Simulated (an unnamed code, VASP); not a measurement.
## Two plane-wave programs on NbP

```
CELL_PARAMETERS angstrom
-3.34705 0.00000 0.00000
0.00000 -3.34705 0.00000
0.00000 0.00000 17.42796
ATOMIC_POSITIONS crystal
Nb 0.00000 0.00000 0.38277
Nb 0.50000 0.50000 0.05491
Nb 0.50000 0.00000 0.21884
Nb 0.00000 0.50000 0.54670
P 0.50000 0.50000 0.43691
P 0.00000 0.00000 0.10904
P 0.00000 0.50000 0.27297
P 0.50000 0.00000 0.60084
```

Alike in both runs: task single point; functional PBE; k mesh 14 × 14 × 4; occupations gaussian, width 0.15 eV; no spin polarisation.

|  | VASP | unnamed code |
| --- | --- | --- |
| version | VASP 6.6.1 | unnamed code |
| potentials or method | VASP PAW PBE potentials, release 64 (Nb_sv, P) | scalar-relativistic, plane waves, PAW |
| plane-wave cutoff (eV) | 520 | 420 |
| valence electrons in the cell | 72 | 72 |

VASP gave:

| Quantity | Value |
| --- | --- |
| gap on the k mesh at the Fermi level (eV) | none |
| rms of the force components (eV/Å) | 0.285 |

Q: What did the unnamed code give for the same quantities?

A: gap on the k mesh at the Fermi level (eV): none; rms of the force components (eV/Å): 0.282.

Atom by atom the forces differ by 0.007 eV/Å (rms over components). A gap of «none» marks a metal or a gap that the smearing closes.

Run times:

- unnamed code: 66 s of wall time on 2 threads of an Arm Neoverse V2, started by `dft run input.yaml --threads 2 --pin off --max-ram 5120MiB --backend cpu --events-out ev --progress --plain --runs-dir out`.

Each time is that of a single run on a host shared with other jobs, which can slow it. A time includes anything else that the run computed. The unnamed code was a development build.
